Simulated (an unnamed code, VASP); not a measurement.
## K2Ca3Cl: VASP beside the unnamed code

```
K Ca Cl
1.0
     4.18893    0.00000    0.00000
     0.00000    4.18893    0.00000
     0.00000    0.00000    9.18059
K Ca Cl
2 3 1
Direct
  0.00000 0.50000 0.73400
  0.50000 0.00000 0.26600
  0.50000 0.50000 0.00000
  0.00000 0.50000 0.38200
  0.50000 0.00000 0.61800
  0.00000 0.00000 0.00000
```

Change from the starting cell: species swapped into the Hf2CuSb3 type (P-4m2, No. 115).

Alike in both runs: task relaxation of cell and atoms; functional PBE; k mesh 4 × 4 × 2; occupations gaussian, width 0.1 eV; no spin polarisation.

```csv
,VASP,unnamed code
version,VASP 6.6.1,unnamed code
potentials or method,"VASP PAW PBE potentials, release 64 (K_sv, Ca_sv, Cl)","scalar-relativistic, plane waves, PAW"
plane-wave cutoff (eV),600,420
valence electrons in the cell,55,55
```

|  | VASP | unnamed code | unnamed code less VASP |
| --- | --- | --- | --- |
| gap on the k mesh at the Fermi level, each at its own relaxed structure (eV) | none | none | - |
| relaxed volume (Å³/atom) | 45.02 | 47.20 | +2.182 |
| relaxed length of the cell vector where the two differ most in proportion (Å) | 16.135 | 17.624 | +1.4889 |

A gap of «none» marks a metal or a gap that the smearing closes. One of these differences is far larger than is usual between the two programs; its cause wasn't traced.

The k mesh is coarse, so the values compare programs but aren't converged. Noted on VASP's run: the volume moved by over 15 %.

Run times:

- unnamed code: 6.1 min of wall time on 1 thread of an Arm Neoverse N1, started by `dft run input.yaml --threads 1 --pin off --max-ram 2560MiB --backend cpu --events-out ev --progress --plain --runs-dir out`.

Each run was timed once on a host shared with other jobs, which can slow it. The unnamed code's time covers its whole relaxation, of 27 steps. The unnamed code was a development build. These times show the scale of the cost.
